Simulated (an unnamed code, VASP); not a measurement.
# NaI in VASP and in the unnamed code

```
Na I
1.0
     3.26786    3.27047    0.00138
     3.26714   -3.26671    6.52198
     3.26428   -3.26990   -6.52204
Na I
4 4
Cartesian
  6.5321 -3.2765 3.2614
  3.2612 -3.2635 0.0033
  -0.0003 0.0053 -0.0037
  3.2714 0.0020 3.2672
  3.2643 -3.2737 -3.2615
  6.5344 -3.2629 -0.0014
  3.2634 0.0018 0.0008
  3.2706 -3.2681 3.2585
```

Change from the starting cell: cell x4, atoms moved at random (sigma 0.05 Å) and cell strained at random (1.5 %), then relaxed without symmetry.

Alike in both runs: functional PBE; k mesh 4 × 2 × 2; occupations gaussian, width 0.1 eV; no spin polarisation.

The unnamed code relaxed the structure, and its values are those at the end. VASP's run is a single point on that final structure, the one shown.

```csv
,VASP,unnamed code
version,VASP 6.6.1,unnamed code
potentials or method,"VASP PAW PBE potentials, release 64 (Na_pv, I)","scalar-relativistic, plane waves, PAW"
plane-wave cutoff (eV),520,420
valence electrons in the cell,56,104
```

|  | VASP | unnamed code | unnamed code less VASP |
| --- | --- | --- | --- |
| gap on the k mesh at the Fermi level (eV) | 3.57 | 3.57 | +0.003 |
| least direct gap on the mesh (eV) | 3.57 | 3.57 | +0.003 |
| pressure (GPa) | 0.0 | 0.0 | -0.01 |

The functional is the same, so the differences come from potentials, cutoffs and numerics. VASP's potentials hold 56 valence electrons a cell and the unnamed code's 104, so a difference there can come from the potentials and not from the codes.

Spin-orbit coupling is off throughout.

Run times:

|  | VASP | unnamed code |
| --- | --- | --- |
| wall time | not given | 57 s |
| run on | 1 core | 1 thread |
| processor | AMD EPYC 9R45 (Zen 5) | Intel Xeon at 2.7 GHz |
| launch command | `mpirun -np 1 vasp_std > vasp.out` | `dft run input.yaml --threads 1 --pin off --max-ram 2560MiB --backend cpu --events-out ev --progress --plain --runs-dir out` |

Each run was timed once on a shared host, so it is rough. The unnamed code's time covers its whole relaxation, of 4 steps. The unnamed code was a development build. These times show the scale of the cost.
